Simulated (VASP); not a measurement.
Set up this calculation in VASP 6.6.1, as the native input.

```
Task                   : single point
Functional             : LDA
Potentials or basis    : VASP PAW LDA potentials, release 64 (W_sv, S)
Cutoff                 : 500 eV
k mesh                 : 12 × 12 × 4
Occupations            : gaussian, width 0.02 eV
Spin                   : no spin polarisation
Dipole correction      : no
Further INCAR settings : ALGO = Normal; EDIFF = 1e-06; NBANDS = 35
```

The structure of WS2 lies in POSCAR:

```
WS2
1.0
    3.1267761343      0.0000000028      0.0000000000
   -1.5633880696      2.7078675629      0.0000000000
    0.0000000000      0.0000000000     12.1620844984
W S
2 4
Direct
    0.3333333333      0.6666666667      0.2500000000
    0.6666666667      0.3333333333      0.7500000000
    0.3333333333      0.6666666667      0.6215635041
    0.6666666667      0.3333333333      0.1215635041
    0.3333333333      0.6666666667      0.8784364959
    0.6666666667      0.3333333333      0.3784364959
```

One way to write it, as run:

INCAR

```
PREC = Accurate
ENCUT = 500
EDIFF = 1E-6
ISMEAR = 0
SIGMA = 0.02
LREAL = False
LASPH = True
NELM = 120
ALGO = Normal
ISIF = 2
LWAVE = False
LCHARG = False
NBANDS = 35
GGA_COMPAT = False
```

KPOINTS

```
regular mesh
0
Gamma
  12 12 4
```

Potentials or basis: VASP PAW LDA potentials, release 64 (W_sv, S).

Command:

```sh
$ cat potpaw_LDA.64/W_sv/POTCAR potpaw_LDA.64/S/POTCAR > POTCAR
$ mpirun -np 1 vasp_std > vasp.out
```

Results of the run:

| Property | Result |
| --- | --- |
| Pressure | 0.4 GPa |
| Largest force | 0.048 eV/Å |
| Band gap on the k mesh | 0.85 eV (least direct gap 1.89 eV) |

Caveat: spin-orbit coupling is left out, which moves the levels of the heavy elements.

Wall time 2.5 min on 1 thread of Intel(R) Xeon(R) Processor (Emerald Rapids), on a shared host, peak memory 0.28 GiB.
